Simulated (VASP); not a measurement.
ZnS: single point with PBE0

Crystal: ZnS.

```
Zn S
1.0
     0.00000    2.72180    2.72180
     2.72180    0.00000    2.72180
     2.72180    2.72180    0.00000
Zn S
1 1
Direct
  0.25000 0.25000 0.25000
  0.00000 0.00000 0.00000
```

| Property | Result |
| --- | --- |
| Program | VASP 6.6.1 |
| Task | single point |
| Functional | PBE0 |
| Potentials or basis | VASP PAW PBE potentials, release 64 (Zn, S) |
| Cutoff | 400 eV |
| k mesh | 6 × 6 × 6 |
| Occupations | gaussian, width 0.01 eV |
| Spin | no spin polarisation |

The pressure is -1.3 GPa and the band gap on the k mesh is 3.90 eV.

Levels at points of the mesh, in eV from the valence-band top:
| k point | band 5 | band 6 | band 7 | band 8 | band 9 | band 10 | band 11 | band 12 | band 13 | band 14 |
| --- | --- | --- | --- | --- | --- | --- | --- | --- | --- | --- |
| (0.00, 0.00, 0.00) | -7.40 | -7.40 | 0.00 | 0.00 | 0.00 | 3.90 | 8.42 | 8.42 | 8.42 | 13.92 |
| (0.50, 0.00, 0.00) | -7.38 | -7.18 | -5.51 | -0.89 | -0.89 | 5.20 | 8.92 | 8.92 | 10.85 | 14.22 |
| (0.50, 0.50, 0.00) | -7.34 | -7.14 | -4.94 | -2.29 | -2.29 | 5.13 | 5.97 | 13.12 | 14.29 | 14.29 |

Wall time 59 min on 1 thread of Intel Xeon 8259CL (shared host), peak memory 0.17 GiB.

Caveat: the PAW data sets were made with another functional, which shifts forces and pressure a little.
